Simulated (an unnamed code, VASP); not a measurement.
## One calculation of Al36H, two programs

```
Al H
1.0
     5.62884    0.00000    0.00000
    -2.81442    4.87472    0.00000
     0.00000    0.00000   35.90736
Al H
36 1
Direct
  0.16667 0.33333 0.11140
  0.16667 0.83333 0.11140
  0.66667 0.33333 0.11140
  0.66667 0.83333 0.11140
  0.00000 0.00000 0.17574
  0.00000 0.50000 0.17574
  0.50000 0.00000 0.17574
  0.50000 0.50000 0.17574
  0.33333 0.16667 0.24008
  0.33333 0.66667 0.24008
  0.83333 0.16667 0.24008
  0.83333 0.66667 0.24008
  0.00000 0.00000 0.30442
  0.00000 0.50000 0.30442
  0.50000 0.00000 0.30442
  0.50000 0.50000 0.30442
  0.16667 0.33333 0.36825
  0.16667 0.83333 0.36825
  0.66667 0.33333 0.36825
  0.66667 0.83333 0.36825
  0.00000 0.00000 0.43207
  0.00000 0.50000 0.43207
  0.50000 0.00000 0.43207
  0.50000 0.50000 0.43207
  0.33333 0.16667 0.49678
  0.33333 0.66667 0.49678
  0.83333 0.16667 0.49678
  0.83333 0.66667 0.49678
  0.00000 0.00000 0.56112
  0.00000 0.50000 0.56112
  0.50000 0.00000 0.56112
  0.50000 0.50000 0.56112
  0.16667 0.33333 0.62682
  0.16667 0.83333 0.62682
  0.66667 0.33333 0.62682
  0.66667 0.83333 0.62682
  0.50000 0.50000 0.72151
```

Alike in both runs: task single point; functional PBE; dispersion D3(BJ); k mesh 6 × 6 × 1; occupations gaussian, width 0.1 eV; no spin polarisation.

```csv
,VASP,unnamed code
version,VASP 6.6.1,unnamed code
potentials or method,"VASP PAW PBE potentials, release 64 (Al, H)","scalar-relativistic, plane waves, PAW"
plane-wave cutoff (eV),520,420
valence electrons in the cell,109,109
```

```tsv
	VASP	unnamed code	unnamed code less VASP
gap on the k mesh at the Fermi level (eV)	none	none	-
rms of the force components (eV/Å)	0.077	0.077	+0.0001
```

Atom by atom the forces differ by 0.001 eV/Å (rms over components). A gap of «none» marks a metal or a gap that the smearing closes.

Run times:

- unnamed code: 40 s of wall time on 2 threads of an Intel Xeon Platinum 8259CL (Skylake/Cascade Lake), started by `dft run input.yaml --threads 2 --pin off --max-ram 6144MiB --backend cpu --events-out ev --progress --plain --runs-dir out`.

Each run was timed once on a shared host, so it is rough. A time includes anything else that the run computed. The unnamed code was a development build. These times show the scale of the cost.
